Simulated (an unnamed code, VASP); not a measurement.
**TcN2 in VASP and in the unnamed code**

```
Tc N
1.0
     0.00000    2.41264    2.41264
     2.41264    0.00000    2.41264
     2.41264    2.41264    0.00000
Tc N
1 2
Direct
  0.00000 0.00000 0.00000
  0.75000 0.75000 0.75000
  0.25000 0.25000 0.25000
```

Alike in both runs: functional r2SCAN; dispersion D4; k mesh 10 × 10 × 10; occupations fermi-dirac, width 0.05 eV; no spin polarisation.

The unnamed code relaxed the structure, and its values are those at the end. VASP's run is a single point on that final structure, the one shown.

|  | VASP | unnamed code |
| --- | --- | --- |
| version | VASP 6.6.1 | unnamed code |
| potentials or method | VASP PAW PBE potentials, release 64 (Tc_pv, N), cutoff 520 eV | plane waves, PAW |
| valence electrons in the cell | 23 | 25 |

The unnamed code gave:

- pressure (GPa): 0.0

Estimate VASP's values.

pressure (GPa): 0.1.

VASP's potentials were made for PBE, not for r2SCAN. VASP's potentials hold 23 valence electrons a cell and the unnamed code's 25, so a difference there can come from the potentials and not from the codes.
